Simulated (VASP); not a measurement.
Write the native input for VASP 6.6.1 that does the following.

- Task: single point
- Functional: PBE
- Potentials or basis: VASP PAW PBE potentials, release 64 (Ta_pv, N)
- Cutoff: 600 eV
- k mesh: 4 × 4 × 3
- Occupations: gaussian, width 0.2 eV
- Spin: no spin polarisation
- Dipole correction: no
- Further INCAR settings: ALGO = Normal; EDIFF = 1e-06; NBANDS = 39

The structure of Ta5N lies in POSCAR:

```
Ta5N
1.0
    5.5041123184      0.0000000000      0.0000000000
   -2.7520561592      4.7667010930      0.0000000000
    0.0000000000      0.0000000000      4.4887139247
Ta N
5 1
Direct
    0.3333333333      0.6666666667      0.9998470780
    0.6666666667      0.3333333333      0.0001529220
    0.6484351355      0.0000000000      0.5000000000
    0.0000000000      0.6484351355      0.5000000000
    0.3515648645      0.3515648645      0.5000000000
    0.0000000000      0.0000000000      0.5000000000
```

The cell was generated, and may not be a known phase.

The input as run:

INCAR

```
ALGO = Normal
EDIFF = 1E-6
ENCUT = 600
GGA = PE
GGA_COMPAT = F
ISIF = 2
ISMEAR = 0
LASPH = T
LCHARG = T
LELF = T
LREAL = F
LVHAR = T
LWAVE = F
NBANDS = 39
NELM = 120
PREC = Accurate
SIGMA = 0.2
```

KPOINTS

```
k-points
0
Gamma
  4 4 3
```

Potentials or basis: VASP PAW PBE potentials, release 64 (Ta_pv, N).

Command:

```bash
$ cat potpaw_PBE.64/Ta_pv/POTCAR potpaw_PBE.64/N/POTCAR > POTCAR
$ mpirun -np 1 vasp_std > vasp.out
```

It gave:

```
Pressure               : 0.3 GPa
Largest force          : 0.080 eV/Å
Band gap on the k mesh : zero (bands 30 and 31 overlap by 0.84 eV)
```

Caveat: the k points lie up to 0.47 Å⁻¹ apart, too coarse for converged energies and pressures of a metal; spin-orbit coupling is left out, which moves the levels of the heavy elements.

Run time: 56 s on 1 thread of Intel Xeon 8481C, on a shared host, peak memory 0.28 GiB.
